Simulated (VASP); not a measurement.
# MoP4 (C2/c) in VASP: further runs

MoP4 is run at these levels: PBEsol; tasks: single point.

Program: VASP 6.6.1. These are calculated values, not measurements. Logs are shortened: lines on timing, memory, paths and dates and some standing lists are left out, and cuts for length are marked.

### 1 The cell of the first run

The structure is monoclinic, space group C2/c (No. 15). Conventional cell: a = 5.188 Å, b = 10.892 Å, c = 5.801 Å, α = 90.00°, β = 110.04°, γ = 90.00°. Mo (site symmetry 2) has 6 P at 2.35 to 2.45 Å and 2 Mo at 3.16 Å within 3.2 Å. Within 2.9 Å of P (site symmetry 1) lie 2 P at 2.16 to 2.20 Å and 2 Mo at 2.35 to 2.45 Å. Within 2.9 Å of P (site symmetry 1) lie 3 P at 2.18 to 2.21 Å and 1 Mo at 2.37 Å.

### 2 Single point, PBEsol (biaxial strain in the a-b plane: -2.0 %, then relaxed in part)

Input file INCAR:

```
SYSTEM = MoP4
PREC     = Accurate       ! precision mode
ENCUT    = 500            ! plane-wave cutoff, eV
EDIFF    = 1E-6           ! SCF threshold, eV
ISMEAR   = 0              ! smearing method
SIGMA    = 0.1            ! smearing width, eV
LREAL    = .False.        ! projectors in reciprocal space
LASPH    = .True.         ! aspherical terms in the spheres
NELM     = 120            ! most SCF steps
ALGO     = Normal         ! electronic algorithm
ISIF     = 2              ! what is computed and relaxed
LWAVE    = .False.        ! write WAVECAR
LCHARG   = .False.        ! write CHGCAR
GGA      = PS             ! functional
NBANDS   = 45             ! bands
GGA_COMPAT= .False.
```

Input file KPOINTS:

```
regular mesh
0
Gamma
  8 8 8
  0 0 0
```

Input file POSCAR:

```
MoP4
1.0
    2.5939539356     -5.4460727227      0.0036849449
    2.5939539356      5.4460727227      0.0036849449
   -1.9960007764      0.0000000000      5.4468037124
Mo P
2 8
Direct
    0.9420752902      0.0579247098      0.2500000000
    0.0579247098      0.9420752902      0.7500000000
    0.1823332353      0.3753975226      0.6786337248
    0.6246024774      0.8176667647      0.8213662752
    0.8176667647      0.6246024774      0.3213662752
    0.3753975226      0.1823332353      0.1786337248
    0.0569395727      0.4957248305      0.1880347720
    0.5042751695      0.9430604273      0.3119652280
    0.9430604273      0.5042751695      0.8119652280
    0.4957248305      0.0569395727      0.6880347720
```

Potentials or basis: VASP PAW PBE potentials, release 64 (Mo_sv, P).

Launch:

```bash
$ cat potpaw_PBE.64/Mo_sv/POTCAR potpaw_PBE.64/P/POTCAR > POTCAR
$ mpirun -np 1 vasp_std > vasp.out
```

OUTCAR:

```text
SYSTEM = MoP4
   PREC = Accurate
   ENCUT = 500
   EDIFF = 1E-6
   ISMEAR = 0
   LREAL = .False.
   LASPH = .True.
   NELM = 120
   ISIF = 2
   GGA = PS

 ion  position               nearest neighbor table
   1  0.942  0.058  0.250-   5 2.35   6 2.35   7 2.37   8 2.37   3 2.45   4 2.45   2 3.16   2 3.16

   2  0.058  0.942  0.750-   3 2.35   4 2.35   9 2.37  10 2.37   5 2.45   6 2.45   1 3.16   1 3.16

   3  0.182  0.375  0.679-   4 2.16   9 2.20   2 2.35   1 2.45
   4  0.625  0.818  0.821-   3 2.16  10 2.20   2 2.35   1 2.45
   5  0.818  0.625  0.321-   6 2.16   7 2.20   1 2.35   2 2.45
   6  0.375  0.182  0.179-   5 2.16   8 2.20   1 2.35   2 2.45
   7  0.057  0.496  0.188-   8 2.18   5 2.20   9 2.21   1 2.37
   8  0.504  0.943  0.312-   7 2.18   6 2.20  10 2.21   1 2.37
   9  0.943  0.504  0.812-  10 2.18   3 2.20   7 2.21   2 2.37
  10  0.496  0.057  0.688-   9 2.18   4 2.20   8 2.21   2 2.37

  LATTYP: Found a base centered monoclinic cell.
 ALAT       =     5.1879131060
 B/A-ratio  =     2.0995234929
 C/A-ratio  =     1.1181774894
 COS(beta)  =    -0.3427440912

  Lattice vectors:

 A1 = (   2.5939539356,  -5.4460727227,   0.0036849449)
 A2 = (   2.5939539356,   5.4460727227,   0.0036849449)
 A3 = (  -1.9960007764,   0.0000000000,   5.4468037124)

Analysis of symmetry for initial positions (statically):
=====================================================================
 Subroutine PRICEL returns:
 Original cell was already a primitive cell.

 Routine SETGRP: Setting up the symmetry group for a
 base centered monoclinic supercell.

 Subroutine GETGRP returns: Found  4 space group operations
 (whereof  2 operations were pure point group operations)
 out of a pool of  4 trial point group operations.

The static configuration has the point symmetry S_2 .
 The point group associated with its full space group is C_2h.

Analysis of symmetry for dynamics (positions and initial velocities):
=====================================================================
 Subroutine PRICEL returns:
 Original cell was already a primitive cell.

 Routine SETGRP: Setting up the symmetry group for a
 base centered monoclinic supercell.

 Subroutine GETGRP returns: Found  4 space group operations
 (whereof  2 operations were pure point group operations)
 out of a pool of  4 trial point group operations.

The dynamic configuration has the point symmetry S_2 .
 The point group associated with its full space group is C_2h.

 Subroutine INISYM returns: Found  4 space group operations
 (whereof  2 operations are pure point group operations),
 and found     1 'primitive' translations

----------------------------------------------------------------------------------------

                                     Primitive cell

  volume of cell :     153.9726

  direct lattice vectors                    reciprocal lattice vectors
     2.593953936 -5.446072723  0.003684945     0.192655636 -0.091809277  0.070599350
     2.593953936  5.446072723  0.003684945     0.192655636  0.091809277  0.070599350
    -1.996000776  0.000000000  5.446803712    -0.000260676  0.000000000  0.183498386

  length of vectors
     6.032273096  6.032273096  5.801007652     0.224787468  0.224787468  0.183498571

  position of ions in fractional coordinates (direct lattice)
     0.942075290  0.057924710  0.250000000
     0.057924710  0.942075290  0.750000000
     0.182333235  0.375397523  0.678633725
     0.624602477  0.817666765  0.821366275
     0.817666765  0.624602477  0.321366275
     0.375397523  0.182333235  0.178633725
     0.056939573  0.495724831  0.188034772
     0.504275169  0.943060427  0.311965228
     0.943060427  0.504275169  0.811965228
     0.495724831  0.056939573  0.688034772

  ion indices of the primitive-cell ions
   primitive index   ion index
                 1           1
                 2           2
                 3           3
                 4           4
                 5           5
                 6           6
                 7           7
                 8           8
                 9           9
                10          10

----------------------------------------------------------------------------------------

 KPOINTS: regular mesh

Automatic generation of k-mesh.
 Grid dimensions read from file:
 generate k-points for:    8    8    8

 Generating k-lattice:

  Cartesian coordinates                     Fractional coordinates (reciprocal lattice)
     0.024081955 -0.011476160  0.008824919     0.125000000  0.000000000 -0.000000000
     0.024081955  0.011476160  0.008824919     0.000000000  0.125000000 -0.000000000
    -0.000032584  0.000000000  0.022937298     0.000000000  0.000000000  0.125000000

  Length of vectors
     0.028098433  0.028098433  0.022937321

  Shift w.r.t. Gamma in fractional coordinates (k-lattice)
     0.000000000  0.000000000  0.000000000

 Subroutine IBZKPT returns following result:
 ===========================================

 Found    150 irreducible k-points:

 Following reciprocal coordinates:
            Coordinates               Weight
  0.000000  0.000000  0.000000      1.000000
  0.125000 -0.000000  0.000000      4.000000
  0.250000 -0.000000  0.000000      4.000000
  0.375000 -0.000000  0.000000      4.000000
  0.500000 -0.000000  0.000000      2.000000
  0.125000  0.125000  0.000000      2.000000
[... 16 lines left out ...]
  0.125000 -0.000000  0.125000      4.000000
  0.250000 -0.000000  0.125000      4.000000
 [... further k-points ...]
   k-points           NKPTS =    150   k-points in BZ     NKDIM =    150   number of bands    NBANDS=     45
   number of dos      NEDOS =    301   number of ions     NIONS =     10
   total plane-waves  NPLWV =  96768
   dimension x,y,z NGX =    48 NGY =   48 NGZ =   42
   dimension x,y,z NGXF=    96 NGYF=   96 NGZF=   84
   ions per type =               2   8
   NGX,Y,Z   is equivalent  to a cutoff of  13.23, 13.23, 12.04 a.u.
   NGXF,Y,Z  is equivalent  to a cutoff of  26.46, 26.46, 24.07 a.u.
 SYSTEM =  MoP4
   PREC   = accura    normal or accurate (medium, high low for compatibility)
   ISTART =      0    job   : 0-new  1-cont  2-samecut
   ICHARG =      2    charge: 1-file 2-atom 10-const
   ISPIN  =      1    spin polarized calculation?
   LNONCOLLINEAR =      F non collinear calculations
   LSORBIT =      F    spin-orbit coupling
   LASPH  =      T    aspherical Exc in radial PAW
   ENCUT  =  500.0 eV  36.75 Ry    6.06 a.u.  11.00 11.00 10.58*2*pi/ulx,y,z
   NELM   =    120;   NELMIN=  2; NELMDL= -5     # of ELM steps
   EDIFF  = 0.1E-05   stopping-criterion for ELM
   LREAL  =      F    real-space projection
   EDIFFG = 0.1E-04   stopping-criterion for IOM
   NSW    =      0    number of steps for IOM
   IBRION =     -1    ionic relax: 0-MD 1-quasi-New 2-CG
   NFREE  =      0    steps in history (QN), initial steepest desc. (CG)
   ISIF   =      2    stress and relaxation
   ISYM   =      2    0-nonsym 1-usesym 2-fastsym
   POTIM  = 0.5000    time-step for ionic-motion
   TEBEG  =    0.0;   TEEND  =   0.0 temperature during run
   PSTRESS=    0.0 pullay stress
   NELECT =      68.0000    total number of electrons
   NUPDOWN=      -1.0000    fix difference up-down
   EMIN   =  10.00;   EMAX   =-10.00  energy-range for DOS
   EFERMI =   0.00;   METHOD = LEGACY
   ISMEAR =     0;   SIGMA  =   0.10  broadening in eV -4-tet -1-fermi 0-gaus
   EFERMI_NEDOS =   21; number of points for ismear=-14 and -15
   IALGO  =     38    algorithm
   IMIX   =      4    mixing-type and parameters
     AMIX     =   0.40;   BMIX     =  1.00
     AMIX_MAG =   1.60;   BMIX_MAG =  1.00
  volume/ion in A,a.u.               =      15.40       103.91
  Fermi-wavevector in a.u.,A,eV,Ry     =   1.246704  2.355929 21.147136  1.554271
  Thomas-Fermi vector in A             =   2.380869
   LORBIT       =      0    0 simple, 1 ext, 2 COOP (PROOUT), +10 PAW based schemes
   GGA     = PS    functional components
   LHFCALC =     F    Hartree Fock is set to
   AEXX    =    0.0000 exact exchange contribution
   IVDW    =     0    specifies the selected vdW correction
   LEPSILON=     F    determine dielectric tensor
   LRPA    =     F    only Hartree local field effects (RPA)
 non-spin polarized calculation
 Gauss-broadening in eV      SIGMA  =   0.10
  energy-cutoff  :      500.00
  volume of cell :      153.97
 maximum number of plane-waves:      3937
 NGX is ok and might be reduce to    48

 number of electron      68.0000000 magnetization

 Free energy of the ion-electron system (eV)
  ---------------------------------------------------
  ext. energy  EPLUGINS =         0.00000000
  ---------------------------------------------------
  free energy    TOTEN  =       -73.58174988 eV

  energy without entropy =      -73.57674295  energy(sigma->0) =      -73.57924642

 E-fermi :   9.8117     XC(G=0): -11.4641

 val. band max:        9.8094070052   @ k =   0.0000   0.0000   0.1250
 cond. band min:       9.8184423832   @ k =  -0.2500   0.1250   0.1250
 fundamental gap:      0.0090353780
 Fermi energy:         9.8116946187

 k-point     1 :       0.0000    0.0000    0.0000
  band No.  band energies     occupation
      1     -50.9689      2.00000
      2     -50.9472      2.00000
      3     -25.4459      2.00000
      4     -25.2191      2.00000
      5     -25.2169      2.00000
      6     -25.2000      2.00000
[... 37 lines left out ...]
     44      13.5108      0.00000
     45      13.6495      0.00000

 k-point     2 :       0.1250   -0.0000    0.0000
  band No.  band energies     occupation
      1     -50.9689      2.00000
      2     -50.9472      2.00000
      3     -25.4459      2.00000
      4     -25.2192      2.00000
      5     -25.2169      2.00000
      6     -25.2000      2.00000
[... 1048 lines left out ...]
 k-point    24 :       0.2500   -0.0000    0.1250
  band No.  band energies     occupation
      1     -50.9681      2.00000
      2     -50.9480      2.00000
      3     -25.4393      2.00000
      4     -25.2447      2.00000
      5     -25.1991      2.00000
      6     -25.1986      2.00000
[... 37 lines left out ...]
     44      13.1639      0.00000
     45      13.4819      0.00000

 [... further k-points ...]

------------------------ aborting loop because EDIFF is reached ----------------------------------------

  FORCE on cell =-STRESS in cart. coord.  units (eV):
  Direction    XX          YY          ZZ          XY          YZ          ZX
  --------------------------------------------------------------------------------------
  -------------------------------------------------------------------------------------
  Total        9.0962234      8.9126696      0.0720952      0.0000000      0.0000000     -0.0282587
  in kB       94.6516653     92.7416778      0.7501942      0.0000000      0.0000000     -0.2940485
  external PRESSURE =      62.7145124 kB  Pullay stress =       0.0000000 kB

 VOLUME and BASIS-vectors are now :
 -----------------------------------------------------------------------------
  energy-cutoff  :      500.00
  volume of cell :      153.97
      direct lattice vectors                 reciprocal lattice vectors
     2.593953936 -5.446072723  0.003684945     0.192655636 -0.091809277  0.070599350
     2.593953936  5.446072723  0.003684945     0.192655636  0.091809277  0.070599350
    -1.996000776  0.000000000  5.446803712    -0.000260676  0.000000000  0.183498386

 POSITION                                       TOTAL-FORCE (eV/Angst)
 -----------------------------------------------------------------------------------
      2.09495     -4.81515      1.36539         0.000000     -0.008429     -0.000000
      1.09695      4.81515      4.08879         0.000000      0.008429     -0.000000
      0.09217      1.05144      3.69844         0.025024      0.021997      0.021874
      2.10173      1.05144      4.47914        -0.025024      0.021997     -0.021874
      3.09973     -1.05144      1.75573        -0.025024     -0.021997     -0.021874
      1.09017     -1.05144      0.97504         0.025024     -0.021997      0.021874
      1.05827      2.38966      1.02623         0.026943      0.025027     -0.006328
      3.13164      2.38966      1.70455        -0.026943      0.025027      0.006328
      2.13364     -2.38966      4.42795        -0.026943     -0.025027      0.006328
      0.06027     -2.38966      3.74963         0.026943     -0.025027     -0.006328
 -----------------------------------------------------------------------------------
    total drift:                               -0.000000     -0.000000     -0.000000

  FREE ENERGIE OF THE ION-ELECTRON SYSTEM (eV)
  ---------------------------------------------------
  free  energy   TOTEN  =       -73.5817498845 eV

  energy  without entropy=      -73.5767429503  energy(sigma->0) =      -73.57924642
```

Run time: 9.7 min. Hardware: 1 thread of Intel Xeon 6975P-C (Granite Rapids), shared host; peak memory 0.81 GiB.

Results:

```
Free energy            : -73.5817 eV
Pressure               : 6.3 GPa
Largest force          : 0.040 eV/Å
Band gap on the k mesh : zero (bands 34 and 35 overlap by 0.19 eV)
```

Forces on the atoms (eV/Å):
```
Mo   0.000 -0.008  0.000
Mo   0.000  0.008  0.000
P    0.025  0.022  0.022
P   -0.025  0.022 -0.022
P   -0.025 -0.022 -0.022
P    0.025 -0.022  0.022
P    0.027  0.025 -0.006
P   -0.027  0.025  0.006
P   -0.027 -0.025  0.006
P    0.027 -0.025 -0.006
```

Caveat: the cell differs from its parent crystal (biaxial strain in the a-b plane: -2.0 %, then relaxed in part); the stress differs along the axes, from 0 to 9 GPa; the PAW data sets were made with another functional, which shifts forces and pressure a little.

### 3 Single point, PBEsol (biaxial strain in the a-b plane: -1.0 %)

Input file INCAR:

```
PREC = Accurate
ENCUT = 500
EDIFF = 1E-6
ISMEAR = 0
SIGMA = 0.1
LREAL = False
LASPH = True
NELM = 120
ALGO = Normal
ISIF = 2
LWAVE = False
LCHARG = False
GGA = PS
NBANDS = 45
GGA_COMPAT = False
```

Input file KPOINTS:

```
Automatic mesh
0
Gamma
  8 8 8
```

Input file POSCAR:

```
MoP4
1.0
    2.6204211272     -5.5016448934      0.0047858061
    2.6204211272      5.5016448934      0.0047858061
   -2.0140104165      0.0000000000      5.4405111479
Mo P
2 8
Direct
    0.9420458152      0.0579541848      0.2500000000
    0.0579541848      0.9420458152      0.7500000000
    0.1829539972      0.3741936485      0.6819998545
    0.6258063515      0.8170460028      0.8180001455
    0.8170460028      0.6258063515      0.3180001455
    0.3741936485      0.1829539972      0.1819998545
    0.0568821514      0.4973146812      0.1900550198
    0.5026853188      0.9431178486      0.3099449802
    0.9431178486      0.5026853188      0.8099449802
    0.4973146812      0.0568821514      0.6900550198
```

Potentials or basis: VASP PAW PBE potentials, release 64 (Mo_sv, P).

Launch:

```bash
$ cat potpaw_PBE.64/Mo_sv/POTCAR potpaw_PBE.64/P/POTCAR > POTCAR
$ mpirun -np 1 vasp_std > vasp.out
```

Wall time 26 min (1 thread of Oxide Virtual Turin-like, shared host); peak memory 0.78 GiB.

The run converged. Its results:

* Free energy: -73.7132 eV
* Pressure: 2.7 GPa
* Largest force: 0.131 eV/Å
* Band gap on the k mesh: zero (bands 34 and 35 overlap by 0.18 eV)

Forces on the atoms (eV/Å):
```
Mo   0.000  0.122  0.000
Mo   0.000 -0.122  0.000
P    0.088  0.025 -0.094
P   -0.088  0.025  0.094
P   -0.088 -0.025  0.094
P    0.088 -0.025 -0.094
P    0.022 -0.004 -0.127
P   -0.022 -0.004  0.127
P   -0.022  0.004  0.127
P    0.022  0.004 -0.127
```

Stress tensor (GPa, compression positive):
```
 4.58  0.00 -0.25
 0.00  4.85  0.00
-0.25  0.00 -1.23
```

Levels at points of the mesh, in eV from the Fermi level:
```tsv
k point	band 30	band 31	band 32	band 33	band 34	band 35	band 36	band 37	band 38	band 39
(0.00, 0.00, 0.00)	-2.74	-1.11	-0.67	-0.59	-0.33	0.32	0.40	1.14	2.37	2.50
(0.50, 0.00, 0.00)	-2.41	-2.05	-2.01	-1.48	-0.45	0.09	1.47	1.55	1.63	1.89
(0.50, 0.50, 0.00)	-2.24	-1.73	-1.51	-1.32	-1.03	0.83	0.93	1.20	1.24	1.58
(0.00, 0.00, 0.50)	-2.72	-2.37	-2.37	-0.23	-0.23	1.15	1.15	1.80	1.80	2.19
(0.50, 0.00, 0.50)	-2.78	-2.33	-1.84	-1.62	-1.34	0.46	0.77	1.19	1.40	1.77
(0.50, 0.50, 0.50)	-2.63	-2.38	-2.38	-1.69	-1.69	1.28	1.28	1.44	1.44	1.81
```

Caveat: the cell differs from its parent crystal (biaxial strain in the a-b plane: -1.0 %); the stress differs along the axes, from -1 to 5 GPa; the PAW data sets were made with another functional, which shifts forces and pressure a little.

The gap in the log of VASP goes by the Fermi energy; the results here count the filled bands.